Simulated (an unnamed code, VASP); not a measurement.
NbN: VASP beside the unnamed code

File INCAR:

```
PREC     = Accurate       # precision mode
ENCUT    = 600            # plane-wave cutoff, eV
EDIFF    = 1E-6           # SCF threshold, eV
ISMEAR   = 0              # smearing method
SIGMA    = 0.05           # smearing width, eV
LREAL    = F              # projectors in reciprocal space
LASPH    = T              # aspherical terms in the spheres
NELM     = 200            # most SCF steps
ALGO     = Normal         # electronic algorithm
ISIF     = 2              # what is computed and relaxed
LWAVE    = F              # write WAVECAR
LCHARG   = T              # write CHGCAR
ISPIN    = 2              # spin polarisation
MAGMOM   = 0.05 0         # initial moments
LORBIT   = 11             # projections on sites
LMAXMIX  = 4              # l up to which the mixer works
GGA      = PE             # functional
LELF     = T              # ELF
LVHAR    = T            
NBANDS   = 20             # bands
GGA_COMPAT= F
```

File KPOINTS:

```
regular mesh
0
Gamma
  14 14 14
```

File POSCAR:

```
NbN
1.0
    0.0000000000      2.1945007279      2.1945007279
    2.1945007279      0.0000000000      2.1945007279
    2.1945007279      2.1945007279      0.0000000000
Nb N
1 1
Direct
    0.5000000000      0.5000000000      0.5000000000
    0.0000000000      0.0000000000      0.0000000000
```

Input for the unnamed code:

```yaml
crystal:
  lattice:
    - [0.0, 2.1945007279, 2.1945007279]
    - [2.1945007279, 0.0, 2.1945007279]
    - [2.1945007279, 2.1945007279, 0.0]
  atoms:
    - { symbol: Nb, position: [0.5, 0.5, 0.5], spin: 0.05 }
    - { symbol: "N", position: [0.0, 0.0, 0.0] }
basis:
  ecutwfc: 420
  ecutrho_ratio: 4
kpoints:
  mp_grid: { grid: [14, 14, 14] }
hamiltonian:
  xc: pbe
scf:
  occupations: { method: gaussian, width: 0.05 }
  lower_state_search: "off"
output:
  forces: true
  stress: true
  eigenvalues: true
  populations: true
  eigenstates:
    nscf_kmesh: { grid: [24, 24, 24] }
    de_dk: true
    e_range: [-2.5, 2.5]
  write_density: true
  write_potential: true
  elf: true
  volumetric_format: npy
magnetization:
  spin_polarized: true
checkpoint:
  read: start.run
  write: ck
  compress: false
  write_wavefunctions: false
  write_every: 100000
```

Alike in both runs: task single point; functional PBE; k mesh 14 × 14 × 14; occupations gaussian, width 0.05 eV; collinear spin.

|  | VASP | unnamed code |
| --- | --- | --- |
| version | VASP 6.6.1 | unnamed code |
| potentials or method | VASP PAW PBE potentials, release 64 (Nb_sv, N) | scalar-relativistic, plane waves, PAW |
| plane-wave cutoff (eV) | 600 | 420 |
| valence electrons in the cell | 18 | 18 |

```csv
,VASP,unnamed code,unnamed code less VASP
gap on the k mesh at the Fermi level (eV),none,none,-
pressure (GPa),6.4,7.1,+0.72
net moment per atom (μB),0.00,0.00,0.000
```

A gap of «none» marks a metal or a gap that the smearing closes. The functional is the same, so the differences come from potentials, cutoffs and numerics. The unnamed code's warnings: seeded moment not kept, stability check not made.

Time and hardware:

- unnamed code: 3.3 s of wall time on 4 threads of an Arm Neoverse V2, started by `dft run input.yaml --threads 4 --pin off --max-ram 9216MiB --backend cpu --events-out ev --progress --plain --runs-dir out`.

Each time is that of a single run on a shared host, so it is rough. A run may also have computed things that aren't shown. The unnamed code was a development build.
